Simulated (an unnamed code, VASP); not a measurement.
NiO in VASP and in the unnamed code

```
Ni O
1.0
     0.00000    2.09000    2.09000
     4.18000    0.00000    4.18000
     2.09000    2.09000    0.00000
Ni O
2 2
Direct
  0.50000 0.25000 0.50000
  0.50000 0.75000 0.50000
  0.00000 0.00000 0.00000
  0.00000 0.50000 0.00000
```

Alike in both runs: task single point; functional PBE; k mesh 8 × 4 × 8; occupations fermi-dirac, width 0.05 eV; collinear spin; Hubbard terms Ni d U = 6.2 eV.

|  | VASP | unnamed code |
| --- | --- | --- |
| version | VASP 6.6.1 | unnamed code |
| potentials or method | VASP PAW PBE potentials, release 64 (Ni_sv_GW, O) | PAW, plane waves, scalar-relativistic |
| plane-wave cutoff (eV) | 700 | 420 |
| valence electrons in the cell | 48 | 48 |

The unnamed code gave:

| Quantity | Value |
| --- | --- |
| pressure (GPa) | 12.9 |
| net moment per atom (μB) | 1.00 |
| size of the moment on the site where the two differ most (μB) | 1.72 |

Task: Estimate VASP's values.

Result: Pressure (GPa): 10.2; net moment per atom (μB): 1.00; size of the moment on the site where the two differ most (μB): 1.79.

Site moments also hang on the region over which each program counts them. The programs project onto different local orbitals, so the same U acts differently, and such runs can settle in different states.
